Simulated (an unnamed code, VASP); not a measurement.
## CdSe: VASP beside the unnamed code

```xyz
2
Lattice="0.0000 3.0678 2.9405 3.0678 0.0000 2.9405 3.0678 3.0678 0.0000" Properties=species:S:1:pos:R:3 pbc="T T T"
Cd    0.0000    0.0000    0.0000
Se    1.5339    1.5339    1.4702
```

Change from the starting cell: uniaxial_z strain -4.2%.

Alike in both runs: task single point; functional HSE06; k mesh 6 × 6 × 6; no spin polarisation.

```csv
,VASP,unnamed code
version,VASP 6.6.1,unnamed code
potentials or method,"VASP PAW PBE potentials, release 64 (Cd, Se)","plane waves, PAW"
plane-wave cutoff (eV),520,420
occupations,"gaussian, width 0.01 eV",fixed
valence electrons in the cell,18,36
```

|  | VASP | unnamed code | unnamed code less VASP |
| --- | --- | --- | --- |
| gap on the k mesh at the Fermi level (eV) | 1.50 | 1.50 | -0.005 |
| pressure (GPa) | 2.8 | 2.6 | -0.20 |
| traceless stress, the component that is largest in VASP (GPa) | 0.41 | 0.42 | +0.005 |

VASP's potentials hold 18 valence electrons a cell and the unnamed code's 36, so a difference there can come from the potentials and not from the codes. The unnamed code's warnings: stress exchange threshold loose, stress scf threshold loose.
